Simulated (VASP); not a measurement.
Set up this calculation in VASP 6.6.1, as the native input.

* Task: relaxation of cell and atoms
* Functional: PBE
* Potentials or basis: VASP PAW PBE potentials, release 64 (Cs_sv, Ag)
* Cutoff: 600 eV
* k mesh: 12 × 12 × 8
* Occupations: gaussian, width 0.1 eV
* Spin: no spin polarisation
* Dipole correction: no
* Further INCAR settings: ALGO = Fast; EDIFF = 1e-06; IBRION = 2; EDIFFG = -0.01; NSW = 100; ISIF = 3

The structure of CsAg2 lies in POSCAR:

```
CsAg2
1.0
    4.8502327000      0.0000000000      0.0000000000
   -2.4251164000      4.2004248000      0.0000000000
    0.0000000000      0.0000000000      5.4618488000
Cs Ag
1 2
Direct
    0.0000000000      0.0000000000      0.5000000000
    0.3333333000      0.6666667000      0.0000000000
    0.6666667000      0.3333333000      0.0000000000
```

The cell was generated, and may not be a known phase.

The input as run:

INCAR

```
SYSTEM = CsAg2
ALGO = Fast
EDIFF = 1E-6
EDIFFG = -0.01
ENCUT = 600
GGA = PE
IBRION = 2
ISIF = 3
ISMEAR = 0
LASPH = .TRUE.
LCHARG = .FALSE.
LREAL = .FALSE.
LWAVE = .FALSE.
NELM = 80
NSW = 100
PREC = Accurate
SIGMA = 0.1
```

KPOINTS

```
k-points
0
G
  12 12 8
  0 0 0
```

Potentials or basis: VASP PAW PBE potentials, release 64 (Cs_sv, Ag).

The run is started by

```sh
$ cat potpaw_PBE.64/Cs_sv/POTCAR potpaw_PBE.64/Ag/POTCAR > POTCAR
$ mpirun -np 1 vasp_std > vasp.out
```

It gave:

- Pressure after relaxing: 0.0 GPa
- Band gap on the k mesh: zero (an odd number of electrons rules out a gap without spin polarisation)

Caveat: spin-orbit coupling is left out, which moves the levels of the heavy elements.

It took 4.6 min on 1 thread of Intel(R) Xeon(R) 6975P-C (Granite Rapids) (shared host), peak memory 0.43 GiB.
